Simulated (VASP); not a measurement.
Here is a VASP 6.6.1 calculation.

Contents of INCAR:

```
ALGO = Fast ; EDIFF = 1E-6
EDIFFG = -0.01 ; ENCUT = 600
GGA = PE ; IBRION = 2
ISIF = 3 ; ISMEAR = 0
LASPH = True ; LCHARG = False
LREAL = False ; LWAVE = False
NELM = 100 ; NSW = 100
PREC = Accurate ; SIGMA = 0.1
```

Contents of KPOINTS:

```
k-points
0
Gamma
  12 12 8
```

Contents of POSCAR:

```
SnGe5
1.0
    5.6322519100      0.0000000000      0.0000000000
   -2.8161259600      4.8776732400      0.0000000000
    0.0000000000      0.0000000000      4.6052802300
Sn Ge
1 5
Direct
    0.0000000000      0.0000000000      0.0000000000
    0.3333333300      0.6666666700      0.0000000000
    0.6666666700      0.3333333300      0.0000000000
    0.5000000000      0.0000000000      0.5000000000
    0.5000000000      0.5000000000      0.5000000000
    0.0000000000      0.5000000000      0.5000000000
```

Potentials or basis: VASP PAW PBE potentials, release 64 (Sn_d, Ge_d).

Launch:

```console
$ cat potpaw_PBE.64/Sn_d/POTCAR potpaw_PBE.64/Ge_d/POTCAR > POTCAR
$ mpirun -np 1 vasp_std > vasp.out
```

What does it give for the band gap on the k mesh?

Zero (bands 42 and 43 overlap by 3.12 eV).

Estimate the relaxed cell.

a = 5.516 Å, b = 5.516 Å, c = 5.045 Å, α = 90.00°, β = 90.00°, γ = 120.00°.

Final structure:
```xyz
6
Lattice="5.5156 0.0000 0.0000 -2.7578 4.7766 0.0000 0.0000 0.0000 5.0453" Properties=species:S:1:pos:R:3 pbc="T T T"
Sn    0.0000    0.0000    0.0000
Ge    0.0000    3.1844    0.0000
Ge    2.7578    1.5922    0.0000
Ge    2.7578    0.0000    2.5227
Ge    1.3789    2.3883    2.5227
Ge   -1.3789    2.3883    2.5227
```

Caveat: spin-orbit coupling is left out, which moves the levels of the heavy elements.

The PBE cell relaxation behind this (6 atoms in its input) needed 2.8 h of wall time on one MPI rank of virtual AMD Turin. The host was shared, so the time is rough.
